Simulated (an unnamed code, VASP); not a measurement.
# One calculation of C, two programs

```
CELL_PARAMETERS angstrom
-2.41040 2.41040 2.41040
2.41040 -2.41040 2.41040
2.41040 2.41040 -2.41040
ATOMIC_POSITIONS crystal
C 0.32963 0.99956 0.00062
C 0.67808 0.67504 0.67332
C 0.00703 0.32853 0.00506
C 0.00023 0.99063 0.32505
C 0.99771 0.67698 0.99711
C 0.33175 0.33390 0.32258
C 0.67282 0.99961 0.00184
C 0.98275 0.99574 0.67442
```

Change from the starting cell: all atoms moved at random, sigma 0.02 Å a component.

Alike in both runs: task single point; functional LDA; k mesh 6 × 6 × 6; occupations gaussian, width 0.05 eV; no spin polarisation.

|  | VASP | unnamed code |
| --- | --- | --- |
| version | VASP 6.6.1 | unnamed code |
| potentials or method | VASP PAW LDA potentials, release 64 (C) | scalar-relativistic, plane waves, PAW |
| plane-wave cutoff (eV) | 600 | 420 |
| valence electrons in the cell | 32 | 32 |

|  | VASP | unnamed code | unnamed code less VASP |
| --- | --- | --- | --- |
| gap on the k mesh at the Fermi level (eV) | 2.46 | 2.46 | +0.007 |
| least direct gap on the mesh (eV) | 3.41 | 3.43 | +0.019 |
| pressure (GPa) | 1.5 | 0.9 | -0.57 |
| traceless stress, the component that is largest in VASP (GPa) | 1.53 | 1.51 | -0.014 |
| rms of the force components (eV/Å) | 0.966 | 0.960 | -0.0065 |

LDA's correlation is that of Perdew and Zunger in VASP and of Perdew and Wang (1992) in the unnamed code. Atom by atom the forces differ by 0.026 eV/Å (rms over components).

Time and hardware:

- unnamed code: 5.6 s of wall time on 2 threads of an Arm Neoverse V2, started by `dft run input.yaml --threads 2 --pin off --max-ram 5120MiB --backend cpu --events-out ev --progress --plain --runs-dir out`.

Each run was timed once on a host shared with other jobs, which can slow it. A run may also have computed things that aren't shown. The unnamed code was a development build. These times show the scale of the cost.
